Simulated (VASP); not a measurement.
The system is CuO.

```
Cu O
1.0
     0.00000    2.08795    2.08795
     2.08795    0.00000    2.08795
     2.08795    2.08795    0.00000
Cu O
1 1
Direct
  0.02950 0.02810 0.90803
  0.47050 0.47190 0.59197
```

Base run:

- Program: VASP 6.6.1
- Functional: PBEsol
- Potentials or basis: VASP PAW PBE potentials, release 64 (Cu, O)
- Cutoff: 520 eV
- k mesh: 11 × 11 × 11
- Occupations: fermi-dirac, width 0.05 eV
- Spin: no spin polarisation

Its results: band gap on the k mesh zero (an odd number of electrons rules out a gap without spin polarisation); pressure 19.7 GPa; largest force 1.178 eV/Å.

Q: The run is repeated on the same cell with these changes: functional from PBEsol to BLYP; further incar settings from ALGO = Normal; EDIFF = 1e-06; NBANDS = 16 to ALGO = Normal; EDIFF = 1e-07; NBANDS = 16. What comes out?

A: Band gap on the k mesh zero (an odd number of electrons rules out a gap without spin polarisation); pressure 38.5 GPa; largest force 1.443 eV/Å.

Caveats: the cell stands under pressure; the PAW data sets were made with another functional, which shifts forces and pressure a little; an odd number of electrons without spin polarisation forces a metal; a magnetic or distorted state may lie lower; semilocal functionals often make such compounds metallic where correlation or magnetic order opens a gap, which also shifts bond lengths.

Wall-clock times with 2 atoms in the input: PBEsol single point, 1.7 min; BLYP single point, 2 min. They ran on one MPI rank of Intel Xeon Platinum 8375C (Ice Lake). Launch command: `mpirun -np 1 vasp_std > vasp.out`. The times give a sense of scale, and aren't a controlled comparison. The hosts were shared with other jobs, which can slow a run.
